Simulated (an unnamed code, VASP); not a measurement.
**Two plane-wave programs on BaO**

```xyz
2
Lattice="0.0000 2.7872 2.7872 2.7872 0.0000 2.7872 2.7872 2.7872 0.0000" Properties=species:S:1:pos:R:3 pbc="T T T"
Ba    0.0000    0.0000    0.0000
O     2.7872    2.7872    2.7872
```

Alike in both runs: functional PBE; k mesh 8 × 8 × 8; occupations gaussian, width 0.02 eV; no spin polarisation.

The unnamed code relaxed the structure, and its values are those at the end. VASP's run is a single point on that final structure, the one shown.

```csv
,VASP,unnamed code
version,VASP 6.6.1,unnamed code
potentials or method,"VASP PAW PBE potentials, release 64 (Ba_sv, O_h)","scalar-relativistic, plane waves, PAW"
plane-wave cutoff (eV),1340,420
valence electrons in the cell,16,16
```

The unnamed code gave:

- gap on the k mesh at the Fermi level (eV): 2.10
- least direct gap on the mesh (eV): 2.10
- pressure (GPa): 0.0

**Question.** Which values does VASP return?

**Answer.** gap on the k mesh at the Fermi level (eV): 2.04; least direct gap on the mesh (eV): 2.04; pressure (GPa): 1.5.

With one functional, cell and mesh, what is left measures potentials, basis and numerics.

Spin-orbit coupling is off throughout.

Cost of the runs:

- unnamed code: 2.5 s of wall time on 2 threads of an Intel Xeon Platinum 8488C (Sapphire Rapids), started by `dft run input.yaml --threads 2 --pin off --max-ram 5120MiB --backend cpu --events-out ev --progress --plain --runs-dir out`.

Each run was timed once on a shared host, so it is rough. The unnamed code's time covers its whole relaxation, of 4 steps. The unnamed code was a development build. These times show the scale of the cost.
